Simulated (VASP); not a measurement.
Input of a VASP 6.6.1 run:

Contents of INCAR:

```
SYSTEM = P
ALGO     = Normal         ! electronic algorithm
EDIFF    = 1E-6           ! SCF threshold, eV
ENCUT    = 520            ! plane-wave cutoff, eV
GGA      = PE             ! functional
ISIF     = 2              ! what is computed and relaxed
ISMEAR   = 0              ! smearing method
IVDW     = 12             ! dispersion correction
LASPH    = .TRUE.         ! aspherical terms in the spheres
LCHARG   = .FALSE.        ! write CHGCAR
LREAL    = .FALSE.        ! projectors in reciprocal space
LWAVE    = .FALSE.        ! write WAVECAR
NBANDS   = 30             ! bands
NELM     = 80             ! most SCF steps
PREC     = Accurate       ! precision mode
SIGMA    = 0.15           ! smearing width, eV
```

The input KPOINTS:

```
k-points
0
G
  12 12 12
  0 0 0
```

POSCAR

```
P
1.0
    0.0000000000     -4.8145205296      0.0000000000
   -4.8145205296      0.0000000000      0.0000000000
    0.0000000000      0.0000000000     -4.8147372170
P
8
Direct
    0.5000000000      0.5000000000      0.5207695655
    0.5000000000      0.5000000000      0.0000000000
    0.0000000000      0.5000000000      0.5000000000
    0.0000000000      0.5000000000      0.0000000000
    0.5000000000      0.0000000000      0.5000000000
    0.5000000000      0.0000000000      0.0000000000
    0.0000000000      0.0000000000      0.5000000000
    0.0000000000      0.0000000000      0.0000000000
```

Potentials or basis: VASP PAW PBE potentials, release 64 (P).

Command:

```sh
$ cat potpaw_PBE.64/P/POTCAR > POTCAR
$ mpirun -np 1 vasp_std > vasp.out
```

Task: Estimate the band gap on the k mesh.

Result: Zero (bands 20 and 21 overlap by 2.57 eV).

Task: What does it give for the pressure?

Result: -0.1 GPa.

Task: Predict the dispersion energy per atom.

Result: -0.506 eV.

Forces in eV/Å, atoms in the order of the input:
```
P    0.000  0.000  0.380
P    0.000  0.000 -0.015
P    0.000  0.000  0.022
P    0.000  0.000 -0.205
P    0.000  0.000  0.022
P    0.000  0.000 -0.205
P    0.000  0.000 -0.187
P    0.000  0.000  0.188
```

Caveat: the cell differs from its parent crystal (atom 1 (P) moved -0.100 Å towards its neighbour atom 2 (P) at 2.407 Å).

Time and hardware: the PBE+D3(BJ) single point behind this (8 atoms in its input) took 2.3 min (wall time) on one MPI rank of Intel Xeon 6975P-C (Granite Rapids). The host was shared, so the time is rough.
